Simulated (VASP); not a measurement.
# TiCo3 (P1) in VASP: notebook, part 2 of 2

VASP 6.6.1. Earlier steps stand in the parts before.

**4. Single point, r2SCAN, collinear spin, ferrimagnetic start**

Contents of POSCAR:

```
TiCo3
1.0
    3.6591064345      0.0754268660     -0.0052925882
    0.0754268660      3.6456468905     -0.0024109302
   -0.0052925882     -0.0024109302      3.5996722567
Ti Co
1 3
Direct
    0.0075993681     -0.0237615617     -0.0192210298
    0.0298564329      0.4917147949      0.5033253057
    0.4901663622      0.0268329772      0.5525157989
    0.4890078737      0.5601020124      0.0495260390
```

Contents of INCAR.step1:

```
  PREC = Accurate
  ENCUT = 520
  ISMEAR = 0
  SIGMA = 0.1
  LREAL = False
  LASPH = True
  NELM = 150
  ISPIN = 2
  MAGMOM = -0.63 1.55 1.46 1.47
  LMAXMIX = 4
  NBANDS = 32
  GGA = PE
  ALGO = Normal
  EDIFF = 1E-4
  LWAVE = True
  LCHARG = False
```

Contents of INCAR.step2:

```
  PREC = Accurate
  ENCUT = 520
  EDIFF = 1E-6
  ISMEAR = 0
  SIGMA = 0.1
  LREAL = False
  LASPH = True
  NELM = 150
  ALGO = Normal
  ISIF = 2
  LWAVE = False
  LCHARG = True
  ISPIN = 2
  MAGMOM = -0.63 1.55 1.46 1.47
  LORBIT = 11
  LMAXMIX = 4
  METAGGA = R2SCAN
  LMIXTAU = True
  LELF = True
  LVHAR = True
  NBANDS = 32
  ISTART = 1
```

Contents of KPOINTS:

```
Automatic mesh
0
Gamma
  4 4 4
```

Potentials or basis: VASP PAW PBE potentials, release 64 (Ti_sv, Co).

Run with:

```bash
> cat potpaw_PBE.64/Ti_sv/POTCAR potpaw_PBE.64/Co/POTCAR > POTCAR
> cp INCAR.step1 INCAR
> mpirun -np 1 vasp_std > vasp.out
> cp INCAR.step2 INCAR
> mpirun -np 1 vasp_std > vasp.out
```

OUTCAR:

```text
PREC = Accurate
   ENCUT = 520
   EDIFF = 1E-6
   ISMEAR = 0
   LREAL = False
   LASPH = True
   NELM = 150
   ISIF = 2
   ISPIN = 2
   LORBIT = 11
   METAGGA = R2SCAN
   ISTART = 1

 ion  position               nearest neighbor table
   1  0.008  0.976  0.981-   4 2.29   3 2.36   3 2.44   2 2.46   4 2.49   2 2.55   2 2.58   2 2.66
                             3 2.72   3 2.80   4 2.80   4 2.83
   2  0.030  0.492  0.503-   3 2.35   4 2.37   1 2.46   1 2.55   4 2.57   1 2.58   4 2.60   3 2.64
                             1 2.66   3 2.66   3 2.72   4 2.80
   3  0.490  0.027  0.553-   2 2.35   1 2.36   1 2.44   4 2.47   4 2.48   2 2.64   4 2.64   4 2.66
                             2 2.66   1 2.72   2 2.72   1 2.80
   4  0.489  0.560  0.050-   1 2.29   2 2.37   3 2.47   3 2.48   1 2.49   2 2.57   2 2.60   3 2.64
                             3 2.66   2 2.80   1 2.80   1 2.83

  LATTYP: Found a triclinic cell.
 ALAT       =     3.6598875833
 B/A-ratio  =     1.3821683243
 C/A-ratio  =     0.9835485033
 COS(alpha) =     0.0011385645
 COS(beta)  =     0.0029298896
 COS(gamma) =     0.6937400365

  Lattice vectors:

 A1 = (   3.6591064345,   0.0754268660,  -0.0052925882)
 A2 = (   3.5836795685,  -3.5702200245,  -0.0028816580)
 A3 = (   0.0052925882,   0.0024109302,  -3.5996722567)

Analysis of symmetry for initial positions (statically):
=====================================================================
 Subroutine PRICEL returns:
 Original cell was already a primitive cell.

 Routine SETGRP: Setting up the symmetry group for a
 triclinic supercell.

 Subroutine GETGRP returns: Found  1 space group operations
 (whereof  1 operations were pure point group operations)
 out of a pool of  2 trial point group operations.

The static configuration has the point symmetry C_1 .

Analysis of symmetry for dynamics (positions and initial velocities):
=====================================================================
 Subroutine PRICEL returns:
 Original cell was already a primitive cell.

 Routine SETGRP: Setting up the symmetry group for a
[... 173 lines left out ...]

 val. band max:       10.0187722427   @ k =   0.5000   0.5000   0.5000
 cond. band min:      10.0322525247   @ k =   0.0000   0.5000   0.5000
 fundamental gap:      0.0134802821
 Fermi energy:        10.0286296254

 spin component 1

 k-point     1 :       0.0000    0.0000    0.0000
  band No.  band energies     occupation
      1     -48.7211      1.00000
      2     -23.9829      1.00000
      3     -23.9374      1.00000
      4     -23.9342      1.00000
      5       1.6025      1.00000
      6       4.8753      1.00000
[... 805 lines left out ...]
     30      19.5806      0.00000
     31      20.1942      0.00000

 [... further k-points ...]

 spin component 2

 k-point     1 :       0.0000    0.0000    0.0000
  band No.  band energies     occupation
      1     -49.4708      1.00000
      2     -24.7238      1.00000
      3     -24.6991      1.00000
      4     -24.6952      1.00000
      5       1.1312      1.00000
      6       5.7070      1.00000
[... 805 lines left out ...]
     30      19.6617      0.00000
     31      20.3015      0.00000

 [... further k-points ...]

 [bands above 31 left out]

------------------------ aborting loop because EDIFF is reached ----------------------------------------

  FORCE on cell =-STRESS in cart. coord.  units (eV):
  Direction    XX          YY          ZZ          XY          YZ          ZX
  --------------------------------------------------------------------------------------
  -------------------------------------------------------------------------------------
  Total        0.3890797     -0.5891503     -0.6732092     -1.6750234     -0.4513772     -0.3340578
  in kB       12.9874217    -19.6657471    -22.4716190    -55.9120232    -15.0669020    -11.1507976
  external PRESSURE =      -9.7166481 kB  Pullay stress =       0.0000000 kB

 VOLUME and BASIS-vectors are now :
 -----------------------------------------------------------------------------
  energy-cutoff  :      520.00
  volume of cell :       48.00
      direct lattice vectors                 reciprocal lattice vectors
     3.659106434  0.075426866 -0.005292588     0.273407940 -0.005656429  0.000398202
     0.075426866  3.645646891 -0.002410930    -0.005656429  0.274416887  0.000175478
    -0.005292588 -0.002410930  3.599672257     0.000398202  0.000175478  0.277803772

 POSITION                                       TOTAL-FORCE (eV/Angst)
 -----------------------------------------------------------------------------------
      0.09625      3.55723      3.52809        -0.905999      1.449690      1.270309
      0.14367      1.79366      1.81046        -0.924570      0.491104      0.351961
      1.79267      0.13346      1.98622         0.796776     -0.119143     -1.301865
      1.83132      2.07870      0.17434         1.033793     -1.821651     -0.320404
 -----------------------------------------------------------------------------------
    total drift:                               -0.000606      0.000579      0.002778

  FREE ENERGIE OF THE ION-ELECTRON SYSTEM (eV)
  ---------------------------------------------------
  free  energy   TOTEN  =       -52.6929694535 eV

  energy  without entropy=      -52.6767713315  energy(sigma->0) =      -52.68487039

 total charge

# of ion       s       p       d       tot
------------------------------------------
    1        2.264   6.196   1.928  10.388
    2        0.525   0.526   7.276   8.327
    3        0.524   0.528   7.299   8.351
    4        0.524   0.530   7.300   8.354
--------------------------------------------------
tot          3.838   7.780  23.802  35.420

 magnetization (x)

# of ion       s       p       d       tot
------------------------------------------
    1       -0.018  -0.052  -0.602  -0.672
    2       -0.003  -0.052   1.419   1.365
    3       -0.005  -0.049   1.322   1.268
    4       -0.005  -0.047   1.334   1.282
--------------------------------------------------
tot         -0.031  -0.199   3.473   3.243
```

OSZICAR.step1:

```text
N       E                     dE             d eps       ncg     rms          rms(c)
DAV:   1     0.320595728364E+03    0.32060E+03   -0.16637E+04  4624   0.159E+03
DAV:   2    -0.742350297131E+01   -0.32802E+03   -0.31117E+03  4648   0.370E+02
DAV:   3    -0.326068923821E+02   -0.25183E+02   -0.24197E+02  5800   0.118E+02
DAV:   4    -0.335666679646E+02   -0.95978E+00   -0.95347E+00  6240   0.197E+01
DAV:   5    -0.335927297773E+02   -0.26062E-01   -0.26061E-01  5584   0.312E+00    0.209E+01
DAV:   6    -0.341992129331E+02   -0.60648E+00   -0.32613E+01  5168   0.752E+01    0.197E+01
DAV:   7    -0.303929469526E+02    0.38063E+01   -0.24753E+01  5792   0.549E+01    0.131E+01
DAV:   8    -0.314590093023E+02   -0.10661E+01   -0.18323E+01  5712   0.493E+01    0.176E+01
DAV:   9    -0.294354150864E+02    0.20236E+01   -0.36539E+00  5592   0.327E+01    0.317E+00
DAV:  10    -0.295325033558E+02   -0.97088E-01   -0.92085E-01  6656   0.129E+01    0.563E+00
DAV:  11    -0.293976997428E+02    0.13480E+00   -0.47518E-01  6208   0.107E+01    0.200E+00
DAV:  12    -0.294024321223E+02   -0.47324E-02   -0.82047E-02  5848   0.257E+00    0.120E+00
DAV:  13    -0.294076517721E+02   -0.52196E-02   -0.18234E-02  6088   0.136E+00    0.645E-01
DAV:  14    -0.294071382865E+02    0.51349E-03   -0.69953E-03  6696   0.906E-01    0.257E-01
DAV:  15    -0.294069693794E+02    0.16891E-03   -0.15788E-03  6000   0.402E-01    0.118E-01
DAV:  16    -0.294069728973E+02   -0.35179E-05   -0.11488E-04  2824   0.136E-01
   1 F= -.29406973E+02 E0= -.29393731E+02  d E =-.264832E-01  mag=     2.6385
```

It took 8.7 min on 1 thread of Intel Xeon 6975P-C (Granite Rapids), shared host; peak memory 0.23 GiB.

What came out:

- Free energy: -52.6930 eV
- Pressure: -1.0 GPa
- Largest force: 2.130 eV/Å
- Net moment: 2.94 μB per cell
- Site moments: Ti -0.67; Co +1.36, +1.27, +1.28 μB
- Valence electrons inside the program's atomic spheres: Ti 10.39; Co 8.33, 8.35

Forces in eV/Å, atoms in the order of the input:
```
Ti  -0.906  1.450  1.270
Co  -0.925  0.491  0.352
Co   0.797 -0.119 -1.302
Co   1.034 -1.822 -0.320
```

Levels at points of the mesh, in eV from the Fermi level:
Spin up:
| k point | band 17 | band 18 | band 19 | band 20 | band 21 | band 22 | band 23 | band 24 | band 25 | band 26 |
| --- | --- | --- | --- | --- | --- | --- | --- | --- | --- | --- |
| (0.00, 0.00, 0.00) | -1.50 | -1.01 | -0.88 | -0.78 | 1.27 | 1.52 | 2.64 | 3.10 | 3.12 | 3.22 |
| (0.50, 0.00, 0.00) | -2.05 | -1.84 | -1.72 | -1.69 | -0.80 | 1.17 | 1.34 | 1.43 | 2.61 | 3.19 |
| (0.00, 0.50, 0.00) | -2.08 | -1.97 | -1.87 | -1.67 | -0.96 | 1.04 | 1.13 | 1.32 | 2.71 | 3.07 |
| (0.50, 0.50, 0.00) | -2.46 | -2.22 | -1.96 | -1.63 | -1.32 | 0.43 | 1.01 | 1.58 | 1.69 | 2.47 |
| (0.00, 0.00, 0.50) | -2.08 | -2.00 | -1.76 | -1.63 | -0.94 | 0.80 | 1.07 | 1.26 | 2.76 | 2.98 |
| (0.50, 0.00, 0.50) | -2.43 | -2.39 | -2.05 | -1.78 | -1.22 | 0.73 | 0.78 | 1.64 | 1.75 | 2.54 |
| (0.00, 0.50, 0.50) | -2.39 | -2.24 | -1.87 | -1.54 | -1.33 | 0.80 | 0.88 | 1.65 | 1.73 | 2.63 |
| (0.50, 0.50, 0.50) | -1.39 | -1.29 | -1.13 | -0.57 | 0.06 | 0.46 | 0.69 | 1.34 | 1.59 | 1.87 |
Spin down:
| k point | band 16 | band 17 | band 18 | band 19 | band 20 | band 21 |
| --- | --- | --- | --- | --- | --- | --- |
| (0.00, 0.00, 0.00) | 0.62 | 0.81 | 0.93 | 0.97 | 1.05 | 1.70 |
| (0.50, 0.00, 0.00) | -0.68 | -0.38 | -0.09 | 0.24 | 0.81 | 0.96 |
| (0.00, 0.50, 0.00) | -0.67 | -0.48 | -0.36 | 0.30 | 0.46 | 0.83 |
| (0.50, 0.50, 0.00) | -1.15 | -0.57 | -0.54 | -0.11 | -0.02 | 0.09 |
| (0.00, 0.00, 0.50) | -0.52 | -0.45 | -0.37 | 0.27 | 0.62 | 0.79 |
| (0.50, 0.00, 0.50) | -1.32 | -0.56 | -0.32 | -0.18 | 0.02 | 0.07 |
| (0.00, 0.50, 0.50) | -0.91 | -0.63 | -0.19 | 0.00 | 0.20 | 0.41 |
| (0.50, 0.50, 0.50) | -0.72 | -0.46 | -0.33 | -0.01 | 0.32 | 0.91 |

Caveat: the k points lie up to 0.44 Å⁻¹ apart; the PAW data sets were made with another functional, which shifts forces and pressure a little.

**5. Overview**

| k mesh | gap on the mesh (eV) | pressure (GPa) | moment (μB) | largest force (eV/Å) |
| --- | --- | --- | --- | --- |
| 1 × 1 × 1 | 0.43 | -11.2 | 3.00 | 4.41 |
| 2 × 2 × 2 | none | -2.0 | 2.50 | 1.75 |
| 4 × 4 × 4 | none | -1.0 | 2.94 | 2.13 |

Alike in all rows: task single point; level r2SCAN; potentials or basis VASP PAW PBE potentials, release 64 (Ti_sv, Co); spin collinear, ferrimagnetic start; cell as given; cutoff (eV) 520; smearing gaussian 0.1 eV.

Caveats: all runs use coarse meshes; the PAW data sets were made with another functional, which shifts forces and pressure a little.

Total energies depend on the potentials used, so only differences within one code and one set of settings carry meaning.
